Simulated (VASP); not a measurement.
**V: single point with PBE**

The system is V.

```xyz
1
Lattice="2.0168 0.0000 0.0000 -1.0084 1.7466 0.0000 0.0000 0.0000 1.9087" Properties=species:S:1:pos:R:3 pbc="T T T"
V     0.0000    0.0000    0.0000
```

This isn't the form of V at room conditions, which is bcc.

* Program: VASP 6.6.1
* Task: single point
* Functional: PBE
* Potentials or basis: VASP PAW PBE potentials, release 64 (V_sv)
* Cutoff: 500 eV
* k mesh: 22 × 22 × 20
* Occupations: fermi-dirac, width 0.08 eV
* Spin: no spin polarisation
* Dipole correction: no
* Further INCAR settings: ALGO = Normal; EDIFF = 1e-06; NBANDS = 12

| Item | Value |
| --- | --- |
| Pressure | 491.7 GPa |
| Band gap on the k mesh | zero (an odd number of electrons rules out a gap without spin polarisation) |

Stress tensor (GPa, compression positive):
```
485.98   0.00   0.00
  0.00 485.98   0.00
  0.00   0.00 503.06
```

Levels at points of the mesh, in eV from the Fermi level:
```csv
k point,band 3,band 4,band 5,band 6,band 7,band 8,band 9,band 10
"(0.00, 0.00, 0.00)",-35.18,-35.18,-6.40,-6.13,-0.70,-0.70,7.64,7.64
"(0.50, 0.00, 0.00)",-36.66,-34.44,-7.74,-2.61,2.08,5.48,6.53,8.23
"(0.00, 0.00, 0.50)",-34.49,-34.49,-1.96,0.81,0.81,2.52,2.53,2.53
"(0.50, 0.00, 0.50)",-40.50,-35.84,-10.15,-4.79,0.09,8.72,10.35,12.14
```

Wall time 45 s on 1 thread of Intel Xeon 8481C (shared host), peak memory 0.15 GiB.

Caveat: atoms lie so close that the PAW spheres overlap strongly, which falsifies energies and pressures; the stress differs along the axes, from 486 to 503 GPa.
